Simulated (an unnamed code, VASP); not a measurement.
## Two plane-wave programs on NaF

The input INCAR:

```
SYSTEM = NaF
PREC = Accurate ; ENCUT = 520
EDIFF = 1E-6 ; ISMEAR = 0
SIGMA = 0.02 ; LREAL = .False.
LASPH = .True. ; NELM = 60
ALGO = Normal ; ISIF = 2
LWAVE = .False. ; LCHARG = .False.
GGA = PS ; NBANDS = 14
```

Contents of KPOINTS:

```
regular mesh
0
Gamma
  8 8 8
  0 0 0
```

File POSCAR:

```
NaF
1.0
    0.0010687180      2.3386570130      2.3338710150
    2.3472764560      0.0074810260      2.3274587070
    2.3477875820      2.3327558310      0.0069699000
Na F
1 1
Direct
    0.0199565274      0.0027525503     -0.0100912495
    0.4800434726      0.4972474497      0.5100912495
```

Input for the unnamed code:

```yaml
crystal:
  lattice:
    - [0.001068718, 2.338657013, 2.333871015]
    - [2.347276456, 0.007481026, 2.327458707]
    - [2.347787582, 2.332755831, 0.0069699]
  atoms:
    - { symbol: Na, position: [0.0199565274, 0.0027525503, -0.0100912495] }
    - { symbol: F, position: [0.4800434726, 0.4972474497, 0.5100912495] }
basis:
  ecutwfc: 420
kpoints:
  mp_grid: { grid: [8, 8, 8] }
hamiltonian:
  xc: pbesol
scf:
  occupations: { method: gaussian, width: 0.02 }
output:
  forces: true
  stress: true
  eigenvalues: true
```

Change from the starting cell: all atoms moved at random, cell strained at random.

Alike in both runs: task single point; functional PBEsol; k mesh 8 × 8 × 8; occupations gaussian, width 0.02 eV; no spin polarisation.

|  | VASP | unnamed code |
| --- | --- | --- |
| version | VASP 6.6.1 | unnamed code |
| potentials or method | VASP PAW PBE potentials, release 64 (Na_pv, F) | scalar-relativistic, plane waves, PAW |
| plane-wave cutoff (eV) | 520 | 420 |
| valence electrons in the cell | 14 | 16 |

```csv
,VASP,unnamed code,unnamed code less VASP
gap on the k mesh at the Fermi level (eV),6.04,6.06,+0.022
least direct gap on the mesh (eV),6.04,6.06,+0.022
pressure (GPa),-0.9,-0.8,+0.10
"traceless stress, the component that is largest in VASP (GPa)",0.94,0.89,-0.042
rms of the force components (eV/Å),0.153,0.146,-0.0068
```

VASP's potentials were made for PBE, not for PBEsol. Atom by atom the forces differ by 0.007 eV/Å (rms over components). VASP's potentials hold 14 valence electrons a cell and the unnamed code's 16, so a difference there can come from the potentials and not from the codes.

Cost of the runs:

- unnamed code: 12 s of wall time on 1 thread (processor not recorded), started by `dft run input.yaml --threads 1 --pin off --max-ram 1331MiB --backend cpu --events-out ev --progress --plain --runs-dir out`.

Each time is that of a single run on a shared host, so it is rough. A time includes anything else that the run computed. The unnamed code was a development build. These times show the scale of the cost.
